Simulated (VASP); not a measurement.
# WS2 (g.a) in VASP: single point with PBEsol+D3(BJ)

Aim: the single point of WS2 (g.a) with PBEsol+D3(BJ).

Program: VASP 6.6.1. These are calculated values, not measurements. Logs are shortened: lines on timing, memory, paths and dates and some standing lists are left out, and cuts for length are marked.

### Step 1. The cell of the first run

The cell holds a slab with vacuum, 3 atoms: a = 3.150 Å, b = 3.150 Å, c = 24.540 Å, α = 90.00°, β = 90.00°, γ = 120.00°.

### Step 2. Single point, PBEsol+D3(BJ)

File INCAR:

```
PREC = Accurate
ENCUT = 400
EDIFF = 1E-6
ISMEAR = 0
SIGMA = 0.04
LREAL = False
LASPH = True
NELM = 120
ALGO = Normal
ISIF = 2
LWAVE = False
LCHARG = True
LDIPOL = True
IDIPOL = 3
DIPOL = 0.5 0.5 0.379
GGA = PS
IVDW = 12
LELF = True
LVHAR = True
LVACPOTAV = True
NBANDS = 20
GGA_COMPAT = False
NELMDL = -8
```

File KPOINTS:

```
regular mesh
0
Gamma
  12 12 1
```

File POSCAR:

```
WS2
1.0
    3.1497305577      0.0000000000      0.0000000000
   -1.5748652788      2.7277466780      0.0000000000
    0.0000000000      0.0000000000     24.5400000000
S W
2 1
Direct
    0.6666666667      0.3333333333      0.3150268132
    0.6666666667      0.3333333333      0.4422978510
    0.3333333333      0.6666666667      0.3786734039
```

Potentials or basis: VASP PAW PBE potentials, release 64 (S, W_sv).

Started as:

```sh
cat potpaw_PBE.64/S/POTCAR potpaw_PBE.64/W_sv/POTCAR > POTCAR
mpirun -np 1 vasp_std > vasp.out
```

OUTCAR:

```text
PREC = Accurate
   ENCUT = 400
   EDIFF = 1E-6
   ISMEAR = 0
   LREAL = False
   LASPH = True
   NELM = 120
   ISIF = 2
   GGA = PS
   IVDW = 12
   NELMDL = -8
 IVDW          = 12

 ion  position               nearest neighbor table
   1  0.667  0.333  0.315-   3 2.40   3 2.40   3 2.40
   2  0.667  0.333  0.442-   3 2.40   3 2.40   3 2.40
   3  0.333  0.667  0.379-   2 2.40   2 2.40   2 2.40   1 2.40   1 2.40   1 2.40

  LATTYP: Found a hexagonal cell.
 ALAT       =     3.1497305577
 C/A-ratio  =     7.7911426233

  Lattice vectors:

 A1 = (   3.1497305577,   0.0000000000,   0.0000000000)
 A2 = (  -1.5748652788,   2.7277466780,   0.0000000000)
 A3 = (   0.0000000000,   0.0000000000,  24.5400000000)

Analysis of symmetry for initial positions (statically):
=====================================================================
 Subroutine PRICEL returns:
 Original cell was already a primitive cell.

 Routine SETGRP: Setting up the symmetry group for a
 hexagonal supercell.

 Subroutine GETGRP returns: Found  6 space group operations
 (whereof  6 operations were pure point group operations)
 out of a pool of 24 trial point group operations.

The static configuration has the point symmetry C_3v.

Analysis of symmetry for dynamics (positions and initial velocities):
=====================================================================
 Subroutine PRICEL returns:
 Original cell was already a primitive cell.

 Routine SETGRP: Setting up the symmetry group for a
 hexagonal supercell.

 Subroutine GETGRP returns: Found  6 space group operations
 (whereof  6 operations were pure point group operations)
 out of a pool of 24 trial point group operations.

The dynamic configuration has the point symmetry C_3v.

 Subroutine INISYM returns: Found  6 space group operations
 (whereof  6 operations are pure point group operations),
 and found     1 'primitive' translations

----------------------------------------------------------------------------------------

                                     Primitive cell

  volume of cell :     210.8395

  direct lattice vectors                    reciprocal lattice vectors
     3.149730558  0.000000000  0.000000000     0.317487474  0.183301479  0.000000000
    -1.574865279  2.727746678  0.000000000     0.000000000  0.366602958  0.000000000
     0.000000000  0.000000000 24.540000000     0.000000000  0.000000000  0.040749796

  length of vectors
     3.149730558  3.149730558 24.540000000     0.366602958  0.366602958  0.040749796

  position of ions in fractional coordinates (direct lattice)
     0.666666667  0.333333333  0.315026813
     0.666666667  0.333333333  0.442297851
     0.333333333  0.666666667  0.378673404

  ion indices of the primitive-cell ions
   primitive index   ion index
                 1           1
                 2           2
                 3           3

----------------------------------------------------------------------------------------

 KPOINTS: regular mesh

Automatic generation of k-mesh.
 Grid dimensions read from file:
 generate k-points for:   12   12    1

 Generating k-lattice:

  Cartesian coordinates                     Fractional coordinates (reciprocal lattice)
     0.026457290  0.015275123  0.000000000     0.083333333  0.000000000  0.000000000
     0.000000000  0.030550246  0.000000000     0.000000000  0.083333333  0.000000000
     0.000000000  0.000000000  0.040749796     0.000000000  0.000000000  1.000000000

  Length of vectors
     0.030550246  0.030550246  0.040749796

  Shift w.r.t. Gamma in fractional coordinates (k-lattice)
     0.000000000  0.000000000  0.000000000

 Subroutine IBZKPT returns following result:
 ===========================================

 Found     19 irreducible k-points:

 Following reciprocal coordinates:
            Coordinates               Weight
  0.000000  0.000000  0.000000      1.000000
  0.083333  0.000000  0.000000      6.000000
  0.166667  0.000000  0.000000      6.000000
  0.250000  0.000000  0.000000      6.000000
  0.333333 -0.000000  0.000000      6.000000
  0.416667  0.000000  0.000000      6.000000
[... 11 lines left out ...]
  0.333333  0.250000  0.000000     12.000000
  0.333333  0.333333  0.000000      2.000000
   k-points           NKPTS =     19   k-points in BZ     NKDIM =     19   number of bands    NBANDS=     20
   number of dos      NEDOS =    301   number of ions     NIONS =      3
   total plane-waves  NPLWV =  92160
   dimension x,y,z NGX =    24 NGY =   24 NGZ =  160
   dimension x,y,z NGXF=    48 NGYF=   48 NGZF=  320
   ions per type =               2   1
   NGX,Y,Z   is equivalent  to a cutoff of  12.67, 12.67, 10.84 a.u.
   NGXF,Y,Z  is equivalent  to a cutoff of  25.33, 25.33, 21.68 a.u.
 SYSTEM =  unknown system
   PREC   = accura    normal or accurate (medium, high low for compatibility)
   ISTART =      0    job   : 0-new  1-cont  2-samecut
   ICHARG =      2    charge: 1-file 2-atom 10-const
   ISPIN  =      1    spin polarized calculation?
   LNONCOLLINEAR =      F non collinear calculations
   LSORBIT =      F    spin-orbit coupling
   LASPH  =      T    aspherical Exc in radial PAW
   ENCUT  =  400.0 eV  29.40 Ry    5.42 a.u.   5.14  5.14 40.02*2*pi/ulx,y,z
   NELM   =    120;   NELMIN=  2; NELMDL= -8     # of ELM steps
   EDIFF  = 0.1E-05   stopping-criterion for ELM
   LREAL  =      F    real-space projection
   EDIFFG = 0.1E-04   stopping-criterion for IOM
   NSW    =      0    number of steps for IOM
   IBRION =     -1    ionic relax: 0-MD 1-quasi-New 2-CG
   NFREE  =      0    steps in history (QN), initial steepest desc. (CG)
   ISIF   =      2    stress and relaxation
   ISYM   =      2    0-nonsym 1-usesym 2-fastsym
   POTIM  = 0.5000    time-step for ionic-motion
   TEBEG  =    0.0;   TEEND  =   0.0 temperature during run
   PSTRESS=    0.0 pullay stress
   NELECT =      26.0000    total number of electrons
   NUPDOWN=      -1.0000    fix difference up-down
   EMIN   =  10.00;   EMAX   =-10.00  energy-range for DOS
   EFERMI =   0.00;   METHOD = LEGACY
   ISMEAR =     0;   SIGMA  =   0.04  broadening in eV -4-tet -1-fermi 0-gaus
   EFERMI_NEDOS =   21; number of points for ismear=-14 and -15
   IALGO  =     38    algorithm
   IMIX   =      4    mixing-type and parameters
     AMIX     =   0.40;   BMIX     =  1.00
     AMIX_MAG =   1.60;   BMIX_MAG =  1.00
  volume/ion in A,a.u.               =      70.28       474.27
  Fermi-wavevector in a.u.,A,eV,Ry     =   0.814858  1.539858  9.034181  0.663994
  Thomas-Fermi vector in A             =   1.924841
   LORBIT       =      0    0 simple, 1 ext, 2 COOP (PROOUT), +10 PAW based schemes
   GGA     = PS    functional components
   LHFCALC =     F    Hartree Fock is set to
   AEXX    =    0.0000 exact exchange contribution
   IVDW    =    12    specifies the selected vdW correction
   LEPSILON=     F    determine dielectric tensor
   LRPA    =     F    only Hartree local field effects (RPA)
 non-spin polarized calculation
 Gauss-broadening in eV      SIGMA  =   0.04
  energy-cutoff  :      400.00
  volume of cell :      210.84
 maximum number of plane-waves:      3855
 NGX is ok and might be reduce to    24
   NGX = 11   NGY = 11   NGZ = 81

 dipolmoment           0.000000      0.000000     -0.000000 electrons x Angstroem

 number of electron      25.9999997 magnetization

 dipolmoment           0.000000      0.000000      0.000017 electrons x Angstroem

 Free energy of the ion-electron system (eV)
  ---------------------------------------------------
  ext. energy  EPLUGINS =         0.00000000
  ---------------------------------------------------
  free energy    TOTEN  =       -25.24714486 eV

  energy without entropy =      -25.24714486  energy(sigma->0) =      -25.24714486

 E-fermi :  -2.3898     XC(G=0):  -3.1933

 val. band max:       -2.5742417304   @ k =   0.3333   0.3333   0.0000
 cond. band min:      -0.6620048528   @ k =   0.3333   0.3333   0.0000
 fundamental gap:      1.9122368777
 Fermi energy:        -2.3897766406

 k-point     1 :       0.0000    0.0000    0.0000
  band No.  band energies     occupation
      1     -76.4763      2.00000
      2     -40.7526      2.00000
      3     -40.5637      2.00000
      4     -40.5637      2.00000
      5     -17.4650      2.00000
      6     -15.7540      2.00000
[... 12 lines left out ...]
     19       2.8620      0.00000
     20       3.0716      0.00000

 k-point     2 :       0.0833    0.0000    0.0000
  band No.  band energies     occupation
      1     -76.4750      2.00000
      2     -40.7479      2.00000
      3     -40.5896      2.00000
      4     -40.5697      2.00000
      5     -17.3442      2.00000
      6     -15.7102      2.00000
[... 12 lines left out ...]
     19       3.0027      0.00000
     20       3.3705      0.00000

 k-point     3 :       0.1667    0.0000    0.0000
  band No.  band energies     occupation
      1     -76.4714      2.00000
      2     -40.7351      2.00000
      3     -40.6597      2.00000
      4     -40.5859      2.00000
      5     -16.9998      2.00000
      6     -15.5857      2.00000
[... 12 lines left out ...]
     19       3.4117      0.00000
     20       3.8746      0.00000

 k-point     4 :       0.2500    0.0000    0.0000
  band No.  band energies     occupation
      1     -76.4664      2.00000
      2     -40.7543      2.00000
      3     -40.7175      2.00000
      4     -40.6082      2.00000
      5     -16.4872      2.00000
      6     -15.4023      2.00000
[... 314 lines left out ...]
 k-point    18 :       0.3333    0.2500    0.0000
  band No.  band energies     occupation
      1     -76.4548      2.00000
      2     -40.8744      2.00000
      3     -40.7615      2.00000
      4     -40.6758      2.00000
      5     -14.9634      2.00000
      6     -14.8377      2.00000
[... 12 lines left out ...]
     19       5.2619      0.00000
     20       6.6183      0.00000

 k-point    19 :       0.3333    0.3333    0.0000
  band No.  band energies     occupation
      1     -76.4541      2.00000
      2     -40.8447      2.00000
      3     -40.8070      2.00000
      4     -40.6734      2.00000
      5     -14.8629      2.00000
      6     -14.7921      2.00000
[... 12 lines left out ...]
     19       4.6109      0.00000
     20       6.8060      0.00000

------------------------ aborting loop because EDIFF is reached ----------------------------------------

 Edisp (eV)   -0.74528

 E8    (eV) :    -0.5023

  FORCE on cell =-STRESS in cart. coord.  units (eV):
  Direction    XX          YY          ZZ          XY          YZ          ZX
  --------------------------------------------------------------------------------------
  -------------------------------------------------------------------------------------
  Total      -0.75679    -0.75679     0.12344    -0.00000     0.00000     0.00000
  in kB      -5.75090    -5.75090     0.93802    -0.00000     0.00000     0.00000
  external pressure =       -3.52 kB  Pullay stress =        0.00 kB

 VOLUME and BASIS-vectors are now :
 -----------------------------------------------------------------------------
  energy-cutoff  :      400.00
  volume of cell :      210.84
      direct lattice vectors                 reciprocal lattice vectors
     3.149730558  0.000000000  0.000000000     0.317487474  0.183301479  0.000000000
    -1.574865279  2.727746678  0.000000000     0.000000000  0.366602958  0.000000000
     0.000000000  0.000000000 24.540000000     0.000000000  0.000000000  0.040749796

 POSITION                                       TOTAL-FORCE (eV/Angst)
 -----------------------------------------------------------------------------------
      1.57487      0.90925      7.73076        -0.000000      0.000000     -0.043750
      1.57487      0.90925     10.85399         0.000000     -0.000000      0.053121
     -0.00000      1.81850      9.29265        -0.000000     -0.000000     -0.009371
 -----------------------------------------------------------------------------------
    total drift:                               -0.000000      0.000000     -0.000193

  FREE ENERGIE OF THE ION-ELECTRON SYSTEM (eV)
  ---------------------------------------------------
  free  energy   TOTEN  =       -25.9924273635 eV

  energy  without entropy=      -25.9924273635  energy(sigma->0) =      -25.99242736

 vacuum level on the upper side and lower side of the slab         3.144         3.144
```

It took 41 s on 1 thread of Intel Xeon 6975P-C (Granite Rapids), shared host; peak memory 0.31 GiB.

Results:

```yaml
Free_energy: -25.9924 eV
Largest_force: 0.053 eV/Å
Band_gap_on_the_k_mesh: 1.91 eV, direct
Dispersion_energy_per_atom: -0.248 eV
```

Forces on the atoms (eV/Å):
```
S    0.000  0.000 -0.044
S    0.000  0.000  0.053
W    0.000  0.000 -0.009
```

Caveat: the PAW data sets were made with another functional, which shifts forces and pressure a little; spin-orbit coupling is left out, which moves the levels of the heavy elements.
